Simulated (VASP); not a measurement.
CeO:

```
Ce O
1.0
     0.00000    2.42596    2.42596
     2.42596    0.00000    2.42596
     2.42596    2.42596    0.00000
Ce O
1 1
Cartesian
  2.4260 2.4260 2.4260
  0.0000 0.0000 0.0000
```

Base run:

```yaml
Program: VASP 6.6.1
Functional: LDA
Potentials_or_basis: VASP PAW LDA potentials, release 64 (Ce, O)
Cutoff: 600 eV
k_mesh: 7 × 7 × 7
Occupations: gaussian, width 0.05 eV
Spin: collinear spin, ferromagnetic start
Starting_moments: "[1.0, 0.0] μB"
Hubbard_terms: Ce f U = 2.0 eV
```

Its results: pressure 5.2 GPa; site moments Ce +0.13; O -0.00 μB.

The run is repeated on the same cell with these changes: moments at the start from [1.0, 0.0] to [0.77, -0.02]; fixed moment from none to 0.75 μB. What comes out?

Pressure 7.5 GPa; site moments Ce +0.66; O -0.01 μB.

Caveats: the magnetic or orbital state may not be the lowest; the cell stands under pressure; the total moment is fixed, so each spin has its own Fermi level and the state may be an excited one (at least some runs).

Cost: of two timed runs behind this (LDA+U single point; inputs of 2 atoms), the shorter took 51 s of wall time and the longer 2 min, on one MPI rank of Intel Xeon (Emerald Rapids) or Intel Xeon 8481C. Launch command: `mpirun -np 1 vasp_std > vasp.out`. The hosts were shared with other jobs, which can slow a run.
